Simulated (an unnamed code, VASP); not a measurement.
## SnSe2 in VASP and in the unnamed code

Contents of POSCAR:

```
SnSe2
1.0
    3.8380776574      0.0000000000      0.0000000000
   -1.9190388287      3.3238727530      0.0000000000
    0.0000000000      0.0000000000      6.0146785256
Sn Se
1 2
Direct
    0.0000000000      0.0000000000      0.0000000000
    0.3333333333      0.6666666667      0.2650914421
    0.6666666667      0.3333333333      0.7349085579
```

INCAR.step1

```
SYSTEM = SnSe2
  PREC = Accurate
  ENCUT = 520
  EDIFF = 1E-5
  ISMEAR = 0
  SIGMA = 0.01
  LREAL = .FALSE.
  LASPH = .TRUE.
  NELM = 80
  ALGO = Normal
  ISIF = 2
  LWAVE = .TRUE.
  LCHARG = .FALSE.
  NBANDS = 20
  GGA = PE
  KPAR = 2
```

File INCAR.step2:

```
SYSTEM = SnSe2
  PREC = Accurate
  ENCUT = 520
  EDIFF = 1E-7
  ISMEAR = 0
  SIGMA = 0.01
  LREAL = .FALSE.
  LASPH = .TRUE.
  NELM = 80
  ALGO = Normal
  ISIF = 2
  LWAVE = .FALSE.
  LCHARG = .FALSE.
  GGA = PE
  LHFCALC = .TRUE.
  HFSCREEN = 0.2079
  PRECFOCK = Normal
  NBANDS = 20
  ISTART = 1
  KPAR = 2
```

Contents of KPOINTS:

```
Automatic mesh
0
G
  6 6 4
  0 0 0
```

Input for the unnamed code:

```yaml
crystal:
  lattice:
    - [3.8380776574, 0.0, 0.0]
    - [-1.9190388287, 3.323872753, 0.0]
    - [0.0, 0.0, 6.0146785256]
  atoms:
    - { symbol: Sn, position: [0.0, 0.0, 0.0] }
    - { symbol: Se, position: [0.3333333333, 0.6666666667, 0.2650914421] }
    - { symbol: Se, position: [0.6666666667, 0.3333333333, 0.7349085579] }
basis:
  ecutwfc: 420
kpoints:
  mp_grid: { grid: [6, 6, 4] }
  band_path:
    path:
      - [0.0, 0.0, 0.0]
      - [0.5, 0.0, 0.0]
      - [0.3333333333, 0.3333333333, 0.0]
      - [0.0, 0.0, 0.5]
      - [0.5, 0.0, 0.5]
      - [0.3333333333, 0.3333333333, 0.5]
      - [-0.075521, 0.148438, 0.0]
      - [0.0, 0.434896, 0.338542]
    npoints: 1
hamiltonian:
  xc: hse06
scf:
  occupations: { method: fixed }
  n_extra_bands: 4
output:
  eigenvalues: true
```

Alike in both runs: task single point; functional HSE06; k mesh 6 × 6 × 4; no spin polarisation.

```csv
,VASP,unnamed code
version,VASP 6.6.1,unnamed code
potentials or method,"VASP PAW PBE potentials, release 64 (Sn_d, Se)","scalar-relativistic, plane waves, PAW"
plane-wave cutoff (eV),520,420
occupations,"gaussian, width 0.01 eV",fixed
valence electrons in the cell,26,46
```

```tsv
	VASP	unnamed code	unnamed code less VASP
gap on the k mesh at the Fermi level (eV)	1.27	1.26	-0.005
least direct gap on the mesh (eV)	1.57	1.58	+0.010
```

VASP's potentials hold 26 valence electrons a cell and the unnamed code's 46, so a difference there can come from the potentials and not from the codes.

Time and hardware:

|  | VASP | unnamed code |
| --- | --- | --- |
| wall time | not given | 153 s |
| run on | 2 cores (one MPI rank each) | 2 threads |
| processor | Intel Xeon Platinum 8488C (Sapphire Rapids) | Intel Xeon at 2.7 GHz |
| launch command | `mpirun -np 2 vasp_std > vasp.out` | `dft run input.yaml --threads 2 --pin off --max-ram 5120MiB --backend cpu --events-out ev --progress --plain --runs-dir out` |

Each time is that of a single run on a shared host, so it is rough. A run may also have computed things that aren't shown. The unnamed code was a development build. These times show the scale of the cost.
